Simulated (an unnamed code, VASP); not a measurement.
# Ge2SbO3 in VASP and in the unnamed code

```xyz
6
Lattice="2.8454 1.6428 3.8651 -2.8454 1.6428 3.8651 0.0000 -3.2856 3.8651" Properties=species:S:1:pos:R:3 pbc="T T T"
Ge    0.0000    0.0000    2.8046
Ge    0.0000    0.0000    8.7908
Sb    0.0000    0.0000    5.7977
O     0.0000   -1.6428    1.9326
O     1.4227    0.8214    1.9326
O    -1.4227    0.8214    1.9326
```

Alike in both runs: functional PBE; k mesh 6 × 6 × 6; occupations gaussian, width 0.1 eV; no spin polarisation.

The unnamed code relaxed the structure, and its values are those at the end. VASP's run is a single point on that final structure, the one shown.

|  | VASP | unnamed code |
| --- | --- | --- |
| version | VASP 6.6.1 | unnamed code |
| potentials or method | VASP PAW PBE potentials, release 64 (Ge_d, Sb, O) | scalar-relativistic, plane waves, PAW |
| plane-wave cutoff (eV) | 520 | 420 |
| valence electrons in the cell | 51 | 61 |

|  | VASP | unnamed code | unnamed code less VASP |
| --- | --- | --- | --- |
| gap on the k mesh at the Fermi level (eV) | none | none | - |
| pressure (GPa) | -0.2 | -0.1 | +0.14 |
| rms of the force components (eV/Å) | 0.000 | 0.007 | +0.0069 |

A gap of «none» marks a metal or a gap that the smearing closes. VASP's potentials hold 51 valence electrons a cell and the unnamed code's 61, so a difference there can come from the potentials and not from the codes.

Neither program's run includes spin-orbit coupling.

Time and hardware:

- unnamed code: 25 s of wall time on 1 thread of an Intel Xeon 6975P-C (Granite Rapids), started by `dft run input.yaml --threads 1 --pin off --max-ram 2560MiB --backend cpu --events-out ev --progress --plain --runs-dir out`.

Each time is that of a single run on a host shared with other jobs, which can slow it. The unnamed code's time covers its whole relaxation, of 4 steps. The unnamed code was a development build.
